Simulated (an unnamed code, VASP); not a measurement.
WS in VASP and in the unnamed code

```
CELL_PARAMETERS angstrom
-2.15647 2.15647 2.47473
2.15647 -2.15647 2.47473
2.15647 2.15647 -2.47473
ATOMIC_POSITIONS crystal
W 0.50000 0.50000 0.00000
S 0.00000 0.00000 0.00000
```

Alike in both runs: task single point; functional PBE; k mesh 5 × 5 × 5; occupations fermi-dirac, width 0.04 eV; no spin polarisation.

```csv
,VASP,unnamed code
version,VASP 6.6.1,unnamed code
potentials or method,"VASP PAW PBE potentials, release 64 (W_sv, S), cutoff 520 eV","all-electron LAPW, scalar-relativistic"
```

VASP gave:

```
gap on the k mesh at the Fermi level (eV)                     : none
pressure (GPa)                                                : -22.8
traceless stress, the component that is largest in VASP (GPa) : -5.35
```

**Question.** What did the unnamed code give for the same quantities?

**Answer.** gap on the k mesh at the Fermi level (eV): none; pressure (GPa): -22.8; traceless stress, the component that is largest in VASP (GPa): -5.43.

A gap of «none» marks a metal or a gap that the smearing closes. The unnamed code ran all-electron here, and VASP with PAW potentials.

The k mesh is coarse, so the values compare programs but aren't converged. Neither program's run includes spin-orbit coupling. Noted on the unnamed code's run: the k mesh is thin for a metal, which can move the energy by tens of meV per atom.

Run times:

|  | VASP | unnamed code |
| --- | --- | --- |
| wall time | not given | 12 s |
| run on | 1 core | 1 thread |
| processor | AMD EPYC 9R45 (Zen 5) | Intel Xeon at 2.5 GHz (Skylake/Cascade Lake) |
| launch command | `mpirun -np 1 vasp_std > vasp.out` | `dft run input.yaml --threads 1 --pin off --max-ram 3072MiB --backend cpu --events-out ev --progress --plain --runs-dir out` |

Each time is that of a single run on a shared host, so it is rough. A run may also have computed things that aren't shown. The unnamed code was a development build.
